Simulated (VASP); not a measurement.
Here is a VASP 6.6.1 calculation.

The input POSCAR:

```
GaN
1.0
    0.0000000000      2.2535006075      2.2535006075
    2.2535006075      0.0000000000      2.2535006075
    2.2535006075      2.2535006075      0.0000000000
Ga N
1 1
Direct
    0.0000000000      0.0000000000      0.0000000000
    0.7500000000      0.7500000000      0.8206008355
```

The input INCAR.step1:

```
SYSTEM = GaN
ALGO = Normal
EDIFF = 1E-4
ENCUT = 520
GGA = PE
ISMEAR = 0
LASPH = .True.
LCHARG = .False.
LREAL = .False.
LWAVE = .True.
NBANDS = 16
NELM = 80
PREC = Accurate
SIGMA = 0.05
```

File INCAR.step2:

```
SYSTEM = GaN
ALGO = Normal
EDIFF = 1E-6
ENCUT = 520
ISIF = 2
ISMEAR = 0
ISTART = 1
LASPH = .True.
LCHARG = .False.
LMIXTAU = .True.
LREAL = .False.
LWAVE = .False.
METAGGA = R2SCAN
NBANDS = 16
NELM = 80
PREC = Accurate
SIGMA = 0.05
```

Contents of KPOINTS:

```
k-points
0
Gamma
  10 10 10
  0 0 0
```

Potentials or basis: VASP PAW PBE potentials, release 64 (Ga_d, N).

Run with:

```bash
$ cat potpaw_PBE.64/Ga_d/POTCAR potpaw_PBE.64/N/POTCAR > POTCAR
$ cp INCAR.step1 INCAR
$ mpirun -np 1 vasp_std > vasp.out
$ cp INCAR.step2 INCAR
$ mpirun -np 1 vasp_std > vasp.out
```

Task: Estimate the largest force.

Result: 3.428 eV/Å.

Task: What does it give for the band gap on the k mesh?

Result: 1.85 eV, direct.

Task: Predict the pressure.

Result: 5.3 GPa.

Stress tensor (GPa, compression positive):
```
 3.93  6.64 10.64
 6.64  3.93 10.64
10.64 10.64  8.13
```

Caveat: the cell differs from its parent crystal (all N atoms moved +0.225 Å, as atom 2 along Cartesian [1 1 0]); the PAW data sets were made with another functional, which shifts forces and pressure a little.

Run time: the r2SCAN single point behind this (2 atoms in its input) took 88 s of wall time on one MPI rank of Intel Xeon 6975P-C (Granite Rapids). The host was shared with other jobs, which can slow a run.
